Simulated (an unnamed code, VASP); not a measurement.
Two plane-wave programs on Zr

Contents of INCAR:

```
  PREC = Accurate
  ENCUT = 500
  EDIFF = 1E-6
  ISMEAR = 0
  SIGMA = 0.1
  LREAL = False
  LASPH = True
  NELM = 120
  ALGO = Normal
  ISIF = 2
  LWAVE = False
  LCHARG = False
  GGA = CA
  NBANDS = 45
  GGA_COMPAT = False
```

File KPOINTS:

```
Automatic mesh
0
Gamma
  4 4 4
```

POSCAR

```
Zr
1.0
   -2.7155207900      4.1680561700      3.1069835100
    2.7155207900     -4.1680561700      3.1069835100
    2.7155207900      4.1680561700     -3.1069835100
Zr
6
Direct
    0.2500000000      0.2500000000      0.0000000000
    0.7500000000      0.7500000000      0.0000000000
    0.3227186400      0.0783319100      0.4010505500
    0.8227186400      0.4216680900      0.2443867300
    0.6772813600      0.9216680900      0.5989494500
    0.1772813600      0.5783319100      0.7556132700
```

Input for the unnamed code:

```yaml
crystal:
  lattice:
    - [-2.71552079, 4.16805617, 3.10698351]
    - [2.71552079, -4.16805617, 3.10698351]
    - [2.71552079, 4.16805617, -3.10698351]
  atoms:
    - { symbol: Zr, position: [0.25, 0.25, 0.0] }
    - { symbol: Zr, position: [0.75, 0.75, 0.0] }
    - { symbol: Zr, position: [0.32271864, 0.07833191, 0.40105055] }
    - { symbol: Zr, position: [0.82271864, 0.42166809, 0.24438673] }
    - { symbol: Zr, position: [0.67728136, 0.92166809, 0.59894945] }
    - { symbol: Zr, position: [0.17728136, 0.57833191, 0.75561327] }
basis:
  ecutwfc: 420
kpoints:
  mp_grid: { grid: [4, 4, 4] }
hamiltonian:
  xc: lda
  pseudopotentials: { kind: paw, paw: { folder: soft_1 } }
scf:
  occupations: { method: gaussian, width: 0.1 }
output:
  forces: true
  stress: true
  eigenvalues: true
```

Alike in both runs: task single point; functional LDA; k mesh 4 × 4 × 4; occupations gaussian, width 0.1 eV; no spin polarisation.

```csv
,VASP,unnamed code
version,VASP 6.6.1,unnamed code
potentials or method,"VASP PAW LDA potentials, release 64 (Zr_sv)","scalar-relativistic, plane waves, PAW"
plane-wave cutoff (eV),500,420
valence electrons in the cell,72,72
```

```csv
,VASP,unnamed code,unnamed code less VASP
gap on the k mesh at the Fermi level (eV),none,none,-
pressure (GPa),-6.4,-6.5,-0.07
"traceless stress, the component that is largest in VASP (GPa)",-0.51,-0.51,-0.001
rms of the force components (eV/Å),0.030,0.031,+0.0004
```

The unnamed code warns that its potentials were made for another functional, while VASP's fit it. LDA's correlation is that of Perdew and Zunger in VASP and of Perdew and Wang (1992) in the unnamed code. Atom by atom the forces differ by 0.002 eV/Å (rms over components). A gap of «none» marks a metal or a gap that the smearing closes.

The k mesh is coarse, so the values compare programs but aren't converged.

Time and hardware:

- unnamed code: 3.1 s of wall time on 2 threads of an Intel Xeon at 2.3 GHz, started by `dft run input.yaml --threads 2 --pin off --max-ram 6144MiB --backend cpu --events-out ev --progress --plain --runs-dir out`.

Each time is that of a single run on a shared host, so it is rough. A time includes anything else that the run computed. The unnamed code was a development build.
